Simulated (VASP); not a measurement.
GeH, a slab with vacuum:

```
Ge H
1.0
     4.01182    0.00000    0.00000
    -2.00591    3.47434    0.00000
     0.00000    0.00000   31.37160
Ge H
2 2
Direct
  0.33333 0.66667 0.33046
  0.66667 0.33333 0.30706
  0.33333 0.66667 0.37938
  0.66667 0.33333 0.25814
```

Base run:

- Program: VASP 6.6.1
- Functional: PBE
- Potentials or basis: VASP PAW PBE potentials, release 64 (Ge_d, H)
- Cutoff: 410 eV
- k mesh: 6 × 6 × 1
- Occupations: gaussian, width 0.01 eV
- Spin: no spin polarisation

Its results: band gap on the k mesh 1.23 eV; largest force 0.223 eV/Å.

Task: The run is repeated on the same cell with these changes: functional from PBE to r2SCAN; cutoff from 410 eV to 450 eV; further incar settings from ALGO = Normal; EDIFF = 1e-06; NBANDS = 23; NELMDL = -8 to ALGO = Normal; EDIFF = 1e-06; NBANDS = 23. What comes out?

Result: Band gap on the k mesh 1.52 eV; largest force 0.032 eV/Å.

Caveats: the PAW data sets were made with another functional, which shifts forces and pressure a little (at least some runs).

Wall-clock times with 4 atoms in the input: PBE single point, 4.4 min; r2SCAN single point, 7.7 min. They ran on one MPI rank of Intel Xeon 8481C. Launch command: `mpirun -np 1 vasp_std > vasp.out`. Each time covers all that its run computed. The hosts were shared with other jobs.
